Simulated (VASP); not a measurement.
# LiTc12 (a cell with a defect) in VASP: single point with PBEsol

Aim: the single point of LiTc12 (a cell with a defect) with PBEsol.

All numbers are computed with VASP 6.6.1; they aren't measurements. Logs are shortened: lines on timing, memory, paths and dates and some standing lists are left out, and cuts for length are marked.

**1. The cell of the first run**

The cell holds a defect, 13 atoms: a = 5.480 Å, b = 8.220 Å, c = 4.395 Å, α = 90.00°, β = 90.00°, γ = 120.00°.

**2. Single point, PBEsol**

The input, INCAR:

```
PREC = Accurate
ENCUT = 520
EDIFF = 1E-7
ISMEAR = 0
SIGMA = 0.05
LREAL = F
LASPH = T
NELM = 60
ALGO = Normal
ISIF = 2
LWAVE = F
LCHARG = F
GGA = PS
NBANDS = 92
```

The input, KPOINTS:

```
regular mesh
0
Gamma
  4 3 4
```

The input, POSCAR:

```
LiTc12
1.0
    5.4800000000      0.0000000000      0.0000000000
   -4.1100000000      7.1187290000      0.0000000000
    0.0000000000      0.0000000000      4.3949600000
Tc Li
12 1
Direct
    0.0117613143     -0.0084001103     -0.0358968521
    0.1931309057      0.2330715148      0.5341299308
    0.0180933099      0.3553353489     -0.0222606925
    0.1598575774      0.5529117865      0.5000381171
   -0.0053453494      0.6634332773     -0.0121120071
    0.1658903838      0.8887460620      0.4904638691
    0.4734315636     -0.0105502225     -0.0332797021
    0.6550106057      0.2311397796      0.5372399937
    0.5009203451      0.3338718180      0.0106376590
    0.6721710602      0.5592050477      0.5130721164
    0.5069494615      0.6697458050      0.0009564757
    0.6488196547      0.8673411785      0.5233719862
    0.8330316674      0.1113365145      0.2505137056
```

Potentials or basis: VASP PAW PBE potentials, release 64 (Tc_pv, Li_sv).

Run with:

```bash
> cat potpaw_PBE.64/Tc_pv/POTCAR potpaw_PBE.64/Li_sv/POTCAR > POTCAR
> mpirun -np 1 vasp_std > vasp.out
```

OUTCAR:

```text
PREC = Accurate
   ENCUT = 520
   EDIFF = 1E-7
   ISMEAR = 0
   LREAL = F
   LASPH = T
   NELM = 60
   ISIF = 2
   GGA = PS

 ion  position               nearest neighbor table
   1  0.012  0.992  0.964-  13 2.12   7 2.54   6 2.54   2 2.55  12 2.59   5 2.65  11 2.71   6 2.74
                             9 2.76   7 2.94   3 2.97  12 3.00   2 3.04
   2  0.193  0.233  0.534-  13 2.12   8 2.54   9 2.55   1 2.55   3 2.59  10 2.66   9 2.73   4 2.73
                             6 2.77   8 2.94   3 2.98  12 3.00   1 3.04
   3  0.018  0.355  0.978-  13 2.11   4 2.53   2 2.59   8 2.59   5 2.60  11 2.63   4 2.69   9 2.74
                             9 2.75   1 2.97   2 2.98   7 3.00   8 3.00
   4  0.160  0.553  0.500-   3 2.53  12 2.64   5 2.66   3 2.69  10 2.70   8 2.71   2 2.73  11 2.74
                             6 2.74   5 2.74  11 2.75  10 2.78
   5  0.995  0.663  0.988-  10 2.59   3 2.60   7 2.65   1 2.65   4 2.66  11 2.70   9 2.71   6 2.71
                             6 2.73   4 2.74  10 2.77  11 2.78
   6  0.166  0.889  0.490-   1 2.54   7 2.55  10 2.71   5 2.71   7 2.73   5 2.73   1 2.74  12 2.74
                             4 2.74  12 2.75   8 2.76   2 2.77
   7  0.473  0.989  0.967-  13 2.11   1 2.54   6 2.55   8 2.55  12 2.59   5 2.65   6 2.73  11 2.73
                             9 2.77   1 2.94  12 2.98   3 3.00   8 3.04
   8  0.655  0.231  0.537-  13 2.11   2 2.54   9 2.54   7 2.55   3 2.59  10 2.65   4 2.71   9 2.74
                             6 2.76   2 2.94  12 2.97   3 3.00   7 3.04
   9  0.501  0.334  0.011-   8 2.54   2 2.55   5 2.71  10 2.71   2 2.73  10 2.73   8 2.74   3 2.74
                            11 2.74   3 2.75   1 2.76   7 2.77
  10  0.672  0.559  0.513-   5 2.59  12 2.60   8 2.65   2 2.66  11 2.66   4 2.70   6 2.71   9 2.71
                             9 2.73  11 2.74   5 2.77   4 2.78
  11  0.507  0.670  0.001-  12 2.53   3 2.63  10 2.66  12 2.69   5 2.70   1 2.71   7 2.73   4 2.74
                            10 2.74   9 2.74   4 2.75   5 2.78
  12  0.649  0.867  0.523-  13 2.11  11 2.53   7 2.59   1 2.59  10 2.60   4 2.64  11 2.69   6 2.74
                             6 2.75   8 2.97   7 2.98   2 3.00   1 3.00
  13  0.833  0.111  0.251-   3 2.11  12 2.11   7 2.11   8 2.11   2 2.12   1 2.12

  LATTYP: Found a simple monoclinic cell.
 ALAT       =     5.4800000000
 B/A-ratio  =     0.8020000000
 C/A-ratio  =     1.3228756879
 COS(beta)  =    -0.1889822319

  Lattice vectors:

 A1 = (   5.4800000000,   0.0000000000,   0.0000000000)
 A2 = (   0.0000000000,   0.0000000000,   4.3949600000)
 A3 = (  -1.3700000000,  -7.1187290000,   0.0000000000)

Analysis of symmetry for initial positions (statically):
=====================================================================
 Subroutine PRICEL returns:
 Original cell was already a primitive cell.

 Routine SETGRP: Setting up the symmetry group for a
 simple monoclinic supercell.

 Subroutine GETGRP returns: Found  1 space group operations
 (whereof  1 operations were pure point group operations)
 out of a pool of  4 trial point group operations.

The static configuration has the point symmetry C_1 .

Analysis of symmetry for dynamics (positions and initial velocities):
=====================================================================
 Subroutine PRICEL returns:
 Original cell was already a primitive cell.

 Routine SETGRP: Setting up the symmetry group for a
 simple monoclinic supercell.

 Subroutine GETGRP returns: Found  1 space group operations
 (whereof  1 operations were pure point group operations)
 out of a pool of  4 trial point group operations.

The dynamic configuration has the point symmetry C_1 .

 Subroutine INISYM returns: Found  1 space group operations
 (whereof  1 operations are pure point group operations),
 and found     1 'primitive' translations

----------------------------------------------------------------------------------------

                                     Primitive cell

  volume of cell :     171.4502

  direct lattice vectors                    reciprocal lattice vectors
     5.480000000  0.000000000  0.000000000     0.182481752  0.105355886  0.000000000
    -4.110000000  7.118729000  0.000000000     0.000000000  0.140474514  0.000000000
     0.000000000  0.000000000  4.394960000     0.000000000  0.000000000  0.227533356

  length of vectors
     5.480000000  8.220000157  4.394960000     0.210711776  0.140474514  0.227533356
[... 45 lines left out ...]
     0.000000000  0.000000000  0.056883339     0.000000000  0.000000000  0.250000000

  Length of vectors
     0.052677944  0.046824838  0.056883339

  Shift w.r.t. Gamma in fractional coordinates (k-lattice)
     0.000000000  0.000000000  0.000000000

 Subroutine IBZKPT returns following result:
 ===========================================

 Found     26 irreducible k-points:

 Following reciprocal coordinates:
            Coordinates               Weight
  0.000000  0.000000  0.000000      1.000000
  0.250000  0.000000  0.000000      2.000000
  0.500000  0.000000  0.000000      1.000000
  0.000000  0.333333  0.000000      2.000000
  0.250000  0.333333  0.000000      2.000000
  0.500000  0.333333  0.000000      2.000000
[... 16 lines left out ...]
  0.000000  0.333333  0.500000      2.000000
  0.250000  0.333333  0.500000      2.000000
 [... further k-points ...]
   k-points           NKPTS =     26   k-points in BZ     NKDIM =     26   number of bands    NBANDS=     92
   number of dos      NEDOS =    301   number of ions     NIONS =     13
   total plane-waves  NPLWV =  96768
   dimension x,y,z NGX =    42 NGY =   64 NGZ =   36
   dimension x,y,z NGXF=    84 NGYF=  128 NGZF=   72
   ions per type =              12   1
   NGX,Y,Z   is equivalent  to a cutoff of  12.74, 12.94, 13.62 a.u.
   NGXF,Y,Z  is equivalent  to a cutoff of  25.48, 25.89, 27.24 a.u.
 SYSTEM =  unknown system
   PREC   = accura    normal or accurate (medium, high low for compatibility)
   ISTART =      0    job   : 0-new  1-cont  2-samecut
   ICHARG =      2    charge: 1-file 2-atom 10-const
   ISPIN  =      1    spin polarized calculation?
   LNONCOLLINEAR =      F non collinear calculations
   LSORBIT =      F    spin-orbit coupling
   LASPH  =      T    aspherical Exc in radial PAW
   ENCUT  =  520.0 eV  38.22 Ry    6.18 a.u.  10.19 15.28  8.17*2*pi/ulx,y,z
   NELM   =     60;   NELMIN=  2; NELMDL= -5     # of ELM steps
   EDIFF  = 0.1E-06   stopping-criterion for ELM
   LREAL  =      F    real-space projection
   EDIFFG = 0.1E-05   stopping-criterion for IOM
   NSW    =      0    number of steps for IOM
   IBRION =     -1    ionic relax: 0-MD 1-quasi-New 2-CG
   NFREE  =      0    steps in history (QN), initial steepest desc. (CG)
   ISIF   =      2    stress and relaxation
   ISYM   =      2    0-nonsym 1-usesym 2-fastsym
   POTIM  = 0.5000    time-step for ionic-motion
   TEBEG  =    0.0;   TEEND  =   0.0 temperature during run
   PSTRESS=    0.0 pullay stress
   NELECT =     159.0000    total number of electrons
   NUPDOWN=      -1.0000    fix difference up-down
   EMIN   =  10.00;   EMAX   =-10.00  energy-range for DOS
   EFERMI =   0.00;   METHOD = LEGACY
   ISMEAR =     0;   SIGMA  =   0.05  broadening in eV -4-tet -1-fermi 0-gaus
   EFERMI_NEDOS =   21; number of points for ismear=-14 and -15
   IALGO  =     38    algorithm
   IMIX   =      4    mixing-type and parameters
     AMIX     =   0.40;   BMIX     =  1.00
     AMIX_MAG =   1.60;   BMIX_MAG =  1.00
  volume/ion in A,a.u.               =      13.19        89.00
  Fermi-wavevector in a.u.,A,eV,Ry     =   1.596472  3.016894 34.677466  2.548722
  Thomas-Fermi vector in A             =   2.694229
   LORBIT       =      0    0 simple, 1 ext, 2 COOP (PROOUT), +10 PAW based schemes
   GGA     = PS    functional components
   LHFCALC =     F    Hartree Fock is set to
   AEXX    =    0.0000 exact exchange contribution
   IVDW    =     0    specifies the selected vdW correction
   LEPSILON=     F    determine dielectric tensor
   LRPA    =     F    only Hartree local field effects (RPA)
 non-spin polarized calculation
 Gauss-broadening in eV      SIGMA  =   0.05
  energy-cutoff  :      520.00
  volume of cell :      171.45
 maximum number of plane-waves:      4640
 NGX is ok and might be reduce to    42

 number of electron     158.9999999 magnetization

 Free energy of the ion-electron system (eV)
  ---------------------------------------------------
  ext. energy  EPLUGINS =         0.00000000
  ---------------------------------------------------
  free energy    TOTEN  =      -133.13664697 eV

  energy without entropy =     -133.12801354  energy(sigma->0) =     -133.13233026

 E-fermi :  12.9269     XC(G=0): -14.0291

 val. band max:       12.9125609825   @ k =   0.5000   0.0000   0.0000
 cond. band min:      12.9275544246   @ k =   0.5000   0.0000   0.0000
 fundamental gap:      0.0149934422
 Fermi energy:        12.9268924284

 k-point     1 :       0.0000    0.0000    0.0000
  band No.  band energies     occupation
      1     -31.7958      2.00000
      2     -26.5882      2.00000
      3     -26.4298      2.00000
      4     -26.3603      2.00000
      5     -26.3175      2.00000
      6     -26.3139      2.00000
[... 2245 lines left out ...]
     90      14.9667      0.00000
     91      15.2408      0.00000

 [... further k-points ...]

 [bands above 91 left out]

------------------------ aborting loop because EDIFF is reached ----------------------------------------

  FORCE on cell =-STRESS in cart. coord.  units (eV):
  Direction    XX          YY          ZZ          XY          YZ          ZX
  --------------------------------------------------------------------------------------
  -------------------------------------------------------------------------------------
  Total       11.9716140     11.8356349     11.4432366     -0.6515902      0.5565914     -0.5062029
  in kB      111.8730146    110.6023095    106.9354036     -6.0890169      5.2012670     -4.7303939
  external PRESSURE =     109.8035759 kB  Pullay stress =       0.0000000 kB

 VOLUME and BASIS-vectors are now :
 -----------------------------------------------------------------------------
  energy-cutoff  :      520.00
  volume of cell :      171.45
      direct lattice vectors                 reciprocal lattice vectors
     5.480000000  0.000000000  0.000000000     0.182481752  0.105355886  0.000000000
    -4.110000000  7.118729000  0.000000000     0.000000000  0.140474514  0.000000000
     0.000000000  0.000000000  4.394960000     0.000000000  0.000000000  0.227533356

 POSITION                                       TOTAL-FORCE (eV/Angst)
 -----------------------------------------------------------------------------------
     -4.01102      7.05893      4.23719         0.027450     -0.023432     -0.040632
      0.10043      1.65917      2.34748         0.034219      0.016658      0.042098
     -1.36128      2.52954      4.29713         0.000553      0.046537     -0.042058
     -1.39645      3.93603      2.19765         0.014087      0.010269      0.013669
      2.72400      4.72280      4.34173        -0.001924     -0.003602     -0.006208
     -2.74367      6.32674      2.15557         0.000488     -0.001160      0.020610
     -1.47223      7.04362      4.24870        -0.032682     -0.016413     -0.040280
      2.63947      1.64542      2.36115        -0.030723      0.023787      0.039898
      1.37283      2.37674      0.04675        -0.002913      0.003760     -0.021912
      1.38516      3.98083      2.25493        -0.001495      0.002871      0.006552
      0.02543      4.76774      0.00420        -0.011862     -0.011073     -0.012174
     -0.00924      6.17437      2.30020         0.001708     -0.047711      0.040687
      4.10742      0.79257      1.10100         0.003092     -0.000491     -0.000250
 -----------------------------------------------------------------------------------
    total drift:                               -0.000080     -0.000281      0.000070

  FREE ENERGIE OF THE ION-ELECTRON SYSTEM (eV)
  ---------------------------------------------------
  free  energy   TOTEN  =      -133.1366469701 eV

  energy  without entropy=     -133.1280135440  energy(sigma->0) =     -133.13233026
```

Run time: 14 min. Hardware: 1 thread of Intel Xeon 8481C, shared host; peak memory 0.46 GiB.

What came out:

| Quantity | Value |
| --- | --- |
| Free energy | -133.1366 eV |
| Largest force | 0.063 eV/Å |
| Band gap on the k mesh | zero (an odd number of electrons rules out a gap without spin polarisation) |

Forces on the atoms (eV/Å):
```
Tc   0.027 -0.023 -0.041
Tc   0.034  0.017  0.042
Tc   0.001  0.047 -0.042
Tc   0.014  0.010  0.014
Tc  -0.002 -0.004 -0.006
Tc   0.000 -0.001  0.021
Tc  -0.033 -0.016 -0.040
Tc  -0.031  0.024  0.040
Tc  -0.003  0.004 -0.022
Tc  -0.001  0.003  0.007
Tc  -0.012 -0.011 -0.012
Tc   0.002 -0.048  0.041
Li   0.003  0.000  0.000
```

Caveat: the cutoff is under 1.25 times the usual one of these potentials, so pressure, stress and relaxed cells hold a basis-set (Pulay) error; the PAW data sets were made with another functional, which shifts forces and pressure a little.
